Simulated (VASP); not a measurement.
Wanted: the native input for a VASP 6.6.1 run.

```
Task                   : single point
Functional             : PBE
Potentials or basis    : VASP PAW PBE potentials, release 64 (Be, Zn, Se)
Cutoff                 : 600 eV
k mesh                 : 3 × 2 × 2
Occupations            : gaussian, width 0.15 eV
Spin                   : no spin polarisation
Dipole correction      : no
Further INCAR settings : ALGO = Normal; EDIFF = 1e-06; NBANDS = 31
```

The structure of Be3ZnSe4 lies in POSCAR:

```
Be3ZnSe4
1.0
    3.7922742687      0.0000000000      0.0000000000
    0.0000000000      3.7757170331      5.2726297514
    0.0000000000     -3.7757170331      5.2726297514
Be Zn Se
3 1 4
Direct
    0.0000000000      0.3753781271      0.8755468385
    0.0000000000      0.8755468385      0.3753781271
    0.5000000000      0.8741928172      0.8741928172
    0.5000000000      0.3741448263      0.3741448263
    0.0000000000      0.9999028118      0.9999028118
    0.5000000000      0.9810012424      0.5050472659
    0.5000000000      0.5050472659      0.9810012424
    0.0000000000      0.5147850409      0.5147850409
```

The cell was generated, and may not be a known phase.

One way to write it, as run:

INCAR

```
SYSTEM = Be3ZnSe4
ALGO = Normal ; EDIFF = 1E-6
ENCUT = 600 ; GGA = PE
GGA_COMPAT = .False. ; ISIF = 2
ISMEAR = 0 ; LASPH = .True.
LCHARG = .True. ; LELF = .True.
LREAL = .False. ; LVHAR = .True.
LWAVE = .False. ; NBANDS = 31
NELM = 120 ; PREC = Accurate
SIGMA = 0.15
```

KPOINTS

```
k-points
0
Gamma
  3 2 2
  0 0 0
```

Potentials or basis: VASP PAW PBE potentials, release 64 (Be, Zn, Se).

Launch:

```bash
$ cat potpaw_PBE.64/Be/POTCAR potpaw_PBE.64/Zn/POTCAR potpaw_PBE.64/Se/POTCAR > POTCAR
$ mpirun -np 1 vasp_std > vasp.out
```

Results of the run:

The pressure is 0.4 GPa, the largest force is 0.062 eV/Å and the band gap on the k mesh is 2.49 eV.

Caveat: the k points lie up to 0.55 Å⁻¹ apart.

Wall time 56 s on 1 thread of Intel Xeon 8259CL (shared host), peak memory 0.29 GiB.
